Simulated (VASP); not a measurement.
A run of VASP 6.6.1:

INCAR

```
  ALGO = Normal
  EDIFF = 1E-6
  ENCUT = 500
  GGA = PS
  GGA_COMPAT = F
  ISIF = 2
  ISMEAR = -1
  LASPH = T
  LCHARG = F
  LREAL = F
  LWAVE = F
  NBANDS = 16
  NELM = 120
  PREC = Accurate
  SIGMA = 0.02
```

The input KPOINTS:

```
k-points
0
Gamma
  4 4 4
```

File POSCAR:

```
CdTe
1.0
    3.7610754505      0.0000000000      0.0000000000
    0.0000000000      3.7610754505      0.0000000000
    0.0000000000      0.0000000000      3.7610754505
Cd Te
1 1
Direct
    0.0000000000      0.0000000000      0.0000000000
    0.5000000000      0.5000000000      0.5000000000
```

Potentials or basis: VASP PAW PBE potentials, release 64 (Cd, Te).

Command:

```console
$ cat potpaw_PBE.64/Cd/POTCAR potpaw_PBE.64/Te/POTCAR > POTCAR
$ mpirun -np 1 vasp_std > vasp.out
```

Hardware: 1 thread of Intel Xeon 8259CL, on a shared host.

Q: How long does it take, and how much memory?

A: Wall time 6.7 s on 1 thread of Intel Xeon 8259CL, on a shared host, peak memory 0.16 GiB. Counts: scf iterations 11, k points 10.
